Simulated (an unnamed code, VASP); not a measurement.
TePb: VASP beside the unnamed code

Contents of POSCAR:

```
TePb
1.0
    0.0000000000      3.2024801118      3.2024801118
    3.2024801118      0.0000000000      3.2024801118
    3.2024801118      3.2024801118      0.0000000000
Pb Te
1 1
Direct
    0.0000000000      0.0000000000      0.0000000000
    0.5000000000      0.5000000000      0.5000000000
```

INCAR.step1

```
  PREC = Accurate
  ENCUT = 520
  EDIFF = 1E-5
  ISMEAR = 0
  SIGMA = 0.01
  LREAL = F
  LASPH = T
  NELM = 80
  ALGO = Normal
  ISIF = 2
  LWAVE = T
  LCHARG = F
  GGA = PE
  NBANDS = 17
```

The input INCAR.step2:

```
  PREC = Accurate
  ENCUT = 520
  EDIFF = 1E-6
  ISMEAR = 0
  SIGMA = 0.01
  LREAL = F
  LASPH = T
  NELM = 80
  ALGO = Normal
  ISIF = 2
  LWAVE = F
  LCHARG = F
  GGA = PE
  LHFCALC = T
  HFSCREEN = 0.2079
  PRECFOCK = Normal
  ISTART = 1
  NBANDS = 17
```

File KPOINTS:

```
regular mesh
0
Gamma
  6 6 6
```

Input for the unnamed code:

```yaml
crystal:
  lattice:
    - [0.0, 3.2024801118, 3.2024801118]
    - [3.2024801118, 0.0, 3.2024801118]
    - [3.2024801118, 3.2024801118, 0.0]
  atoms:
    - { symbol: Pb, position: [0.0, 0.0, 0.0] }
    - { symbol: Te, position: [0.5, 0.5, 0.5] }
kpoints:
  mp_grid: { grid: [6, 6, 6] }
  band_path:
    path:
      - [0.0, 0.0, 0.0]
      - [0.5, 0.0, 0.5]
      - [0.625, 0.25, 0.625]
      - [0.375, 0.375, 0.75]
      - [0.5, 0.5, 0.5]
      - [0.5, 0.25, 0.75]
      - [0.0, 0.0, 0.5]
    npoints: 1
hamiltonian:
  xc: hse06
scf:
  occupations: { method: fixed }
  n_extra_bands: 4
output:
  forces: true
  stress: true
  eigenvalues: true
```

Change from the starting cell: hydrostatic strain -2.0%.

Alike in both runs: task single point; functional HSE06; k mesh 6 × 6 × 6; no spin polarisation.

|  | VASP | unnamed code |
| --- | --- | --- |
| version | VASP 6.6.1 | unnamed code |
| potentials or method | VASP PAW PBE potentials, release 64 (Pb_d, Te) | plane waves, PAW |
| plane-wave cutoff (eV) | 520 | 420 |
| occupations | gaussian, width 0.01 eV | fixed |
| valence electrons in the cell | 20 | 30 |

The unnamed code gave:

* gap on the k mesh at the Fermi level (eV): 1.04
* pressure (GPa): 2.5

What did VASP give for the same quantities?

gap on the k mesh at the Fermi level (eV): 1.00; pressure (GPa): 2.3.

VASP's potentials hold 20 valence electrons a cell and the unnamed code's 30, so a difference there can come from the potentials and not from the codes. The unnamed code's warnings: stress exchange threshold loose, stress scf threshold loose.

Neither program's run includes spin-orbit coupling.

Cost of the runs:

|  | VASP | unnamed code |
| --- | --- | --- |
| wall time | not given | 65 s |
| run on | 1 core | 2 threads |
| processor | virtual AMD Turin | AMD EPYC 7R13 (Zen 3) |
| GPUs | none | 1 NVIDIA H100 GPU |
| launch command | `mpirun -np 1 vasp_std > vasp.out` | not recorded |

Each time is that of a single run on a shared host, so it is rough. A run may also have computed things that aren't shown. The unnamed code was a development build. These times show the scale of the cost.
